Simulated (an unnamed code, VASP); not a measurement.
# One calculation of Pb, two programs

```xyz
8
Lattice="6.3145 0.0000 0.0000 0.0000 6.3145 0.0000 0.0000 0.0000 6.3145" Properties=species:S:1:pos:R:3 pbc="T T T"
Pb    3.1573    3.1573    3.1573
Pb    0.0000    0.0000    0.0000
Pb    1.5786    0.0000    3.1573
Pb    3.1573    1.5786    0.0000
Pb    3.1573    4.7359    0.0000
Pb    4.7359    0.0000    3.1573
Pb    0.0000    3.1573    4.7359
Pb    0.0000    3.1573    1.5786
```

Alike in both runs: task single point; functional PBE; k mesh 4 × 4 × 4; occupations gaussian, width 0.1 eV; no spin polarisation.

|  | VASP | unnamed code |
| --- | --- | --- |
| version | VASP 6.6.1 | unnamed code |
| potentials or method | VASP PAW PBE potentials, release 64 (Pb_d) | scalar-relativistic, plane waves, PAW |
| plane-wave cutoff (eV) | 520 | 420 |
| valence electrons in the cell | 112 | 112 |

```tsv
	VASP	unnamed code	unnamed code less VASP
gap on the k mesh at the Fermi level (eV)	none	none	-
pressure (GPa)	1.9	1.9	+0.06
```

A gap of «none» marks a metal or a gap that the smearing closes.

Spin-orbit coupling is off throughout.
